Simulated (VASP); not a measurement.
# ZrS2: single point with PBEsol

The system is ZrS2.

```
Zr S
1.0
     0.00000    6.25673    6.25673
     6.25673    0.00000    6.25673
     6.25673    6.25673    0.00000
Zr S
8 16
Direct
  0.99216 0.00019 0.00424
  0.99613 0.99708 0.50104
  0.00899 0.49825 0.99200
  0.00166 0.49352 0.50133
  0.50855 0.99571 0.99748
  0.50516 0.00355 0.49545
  0.49819 0.50014 0.00082
  0.49516 0.49962 0.50281
  0.13148 0.13438 0.11590
  0.37092 0.37484 0.36955
  0.12696 0.12157 0.62438
  0.36966 0.37799 0.86846
  0.12733 0.62220 0.11832
  0.36889 0.88554 0.37775
  0.11835 0.62639 0.63081
  0.36337 0.88137 0.88050
  0.64803 0.11888 0.12554
  0.87180 0.36712 0.37350
  0.63216 0.12259 0.61969
  0.87870 0.38471 0.87696
  0.61545 0.63475 0.12888
  0.87398 0.87358 0.37384
  0.62573 0.62772 0.62468
  0.87355 0.86972 0.87950
```

```yaml
Program: VASP 6.6.1
Task: single point
Functional: PBEsol
Potentials_or_basis: VASP PAW PBE potentials, release 64 (Zr_sv, S)
Cutoff: 520 eV
k_mesh: 2 × 2 × 2
Occupations: fermi-dirac, width 0.026 eV
Spin: no spin polarisation
```

```yaml
Pressure: -3.4 GPa
Largest_force: 1.345 eV/Å
Band_gap_on_the_k_mesh: 0.07 eV
```

Forces on the atoms (eV/Å):
```
Zr  -0.387  0.360  0.668
Zr   0.013 -0.047  0.419
Zr   0.297  0.186 -0.243
Zr  -0.013 -0.092 -0.259
Zr   0.086 -0.223 -0.380
Zr   0.077  0.053 -0.345
Zr   0.120 -0.192  0.371
Zr   0.030 -0.021  0.372
S   -0.102  0.282 -0.613
S    0.056  0.266 -0.031
S    0.433 -0.117 -0.196
S   -0.003  0.596  0.251
S    0.348  0.155  0.064
S   -0.291  0.073  0.159
S   -0.575 -0.205  0.404
S   -0.467  0.403  0.449
S    0.554 -1.128 -0.480
S    0.326 -0.050  0.245
S    0.390 -0.130 -0.228
S   -0.336 -0.422 -0.426
S   -0.124  0.031 -0.276
S   -0.172  0.407  0.073
S   -0.249 -0.006 -0.261
S   -0.012 -0.177  0.264
```

Stress tensor (GPa, compression positive):
```
-3.50 -0.73 -0.68
-0.73 -3.31  0.38
-0.68  0.38 -3.43
```

Levels at points of the mesh, in eV from the valence-band top:
```csv
k point,band 93,band 94,band 95,band 96,band 97,band 98,band 99,band 100
"(0.00, 0.00, 0.00)",-0.90,-0.03,-0.02,0.00,0.07,0.12,0.14,0.16
"(0.50, 0.00, 0.00)",-1.42,-1.35,-1.34,-1.31,0.64,0.68,0.74,0.75
"(0.00, 0.50, 0.00)",-1.42,-1.35,-1.32,-1.30,0.67,0.69,0.70,0.74
"(0.00, 0.00, 0.50)",-1.39,-1.36,-1.30,-1.28,0.68,0.70,0.72,0.75
"(0.50, 0.50, 0.50)",-1.39,-1.37,-1.29,-1.27,0.65,0.70,0.71,0.73
"(0.50, 0.50, 0.00)",-1.07,-1.03,-0.13,-0.09,0.40,0.43,0.44,0.50
"(0.00, 0.50, 0.50)",-1.13,-1.06,-0.12,-0.10,0.42,0.44,0.47,0.48
"(0.50, 0.00, 0.50)",-1.09,-1.07,-0.15,-0.12,0.40,0.44,0.48,0.50
```

Run time: 31 min on 1 thread of Intel(R) Xeon(R) Platinum 8488C (Sapphire Rapids), on a shared host, peak memory 0.81 GiB.

Caveat: the k points lie up to 0.43 Å⁻¹ apart; the PAW data sets were made with another functional, which shifts forces and pressure a little. A k mesh can miss the band edges.
